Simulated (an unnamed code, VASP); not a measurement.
## One calculation of Ag3O4, two programs

```
Ag O
1.0
     4.28903    0.00000    0.00000
     0.00000    4.28903    0.00000
     0.00000    0.00000    4.28903
Ag O
3 4
Direct
  0.50000 0.50000 0.00000
  0.00000 0.50000 0.50000
  0.50000 0.00000 0.50000
  0.50000 0.50000 0.50000
  0.50000 0.00000 0.00000
  0.00000 0.50000 0.00000
  0.00000 0.00000 0.50000
```

Change from the starting cell: species swapped into the W3N4 type (Pm-3m, No. 221).

Alike in both runs: task single point; functional PBE; k mesh 4 × 4 × 4; occupations gaussian, width 0.1 eV; no spin polarisation.

```csv
,VASP,unnamed code
version,VASP 6.6.1,unnamed code
potentials or method,"VASP PAW PBE potentials, release 64 (Ag, O), cutoff 520 eV","scalar-relativistic, plane waves, PAW"
valence electrons in the cell,57,81
```

VASP gave:

| Item | Value |
| --- | --- |
| gap on the k mesh at the Fermi level (eV) | none |
| pressure (GPa) | 22.3 |

Question: Estimate the unnamed code's values.

Answer: gap on the k mesh at the Fermi level (eV): none; pressure (GPa): 22.7.

A gap of «none» marks a metal or a gap that the smearing closes. The functional is the same, so the differences come from potentials, cutoffs and numerics. VASP's potentials hold 57 valence electrons a cell and the unnamed code's 81, so a difference there can come from the potentials and not from the codes.

The k mesh is coarse, so the values compare programs but aren't converged.

Time and hardware:

|  | VASP | unnamed code |
| --- | --- | --- |
| wall time | not given | 1.8 s |
| run on | 1 core | 1 thread |
| processor | Intel Xeon 6975P-C (Granite Rapids) | Arm Neoverse V2 |
| launch command | `mpirun -np 1 vasp_std > vasp.out` | `dft run input.yaml --threads 1 --pin off --max-ram 2048MiB --backend cpu --events-out ev --progress --plain --runs-dir out` |

Each run was timed once on a shared host, so it is rough. A time includes anything else that the run computed. The unnamed code was a development build.
